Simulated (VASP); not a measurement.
AlN, 6 atoms in the cell. It takes space group F-43m (No. 216, cubic). Conventional cell: a = 4.403 Å, b = 4.403 Å, c = 4.403 Å, α = 90.00°, β = 90.00°, γ = 90.00°. Within 2.5 Å of Al (site symmetry -43m) lie 4 N at 1.91 Å. N (site symmetry -43m) has 4 Al at 1.91 Å within 2.5 Å. 

* Program: VASP 6.6.1
* Task: single point
* Functional: PBE
* Potentials or basis: VASP PAW PBE potentials, release 64 (Al, N)
* Cutoff: 520 eV
* k mesh: 10 × 10 × 10
* Occupations: gaussian, width 0.02 eV
* Spin: no spin polarisation
* Dipole correction: no
* Further INCAR settings: ALGO = Normal; EDIFF = 1e-06; NBANDS = 21

Potentials or basis: VASP PAW PBE potentials, release 64 (Al, N).

Command:

```bash
$ cat potpaw_PBE.64/Al/POTCAR potpaw_PBE.64/N/POTCAR > POTCAR
$ mpirun -np 1 vasp_std > vasp.out
```

Hardware: 1 thread of Intel(R) Xeon(R) Platinum 8488C (Sapphire Rapids), on a shared host.

How long does it take, and how much memory?

It took 2.6 min on 1 thread of Intel(R) Xeon(R) Platinum 8488C (Sapphire Rapids), on a shared host, peak memory 0.3 GiB. Counts: scf iterations 13, k points 171.
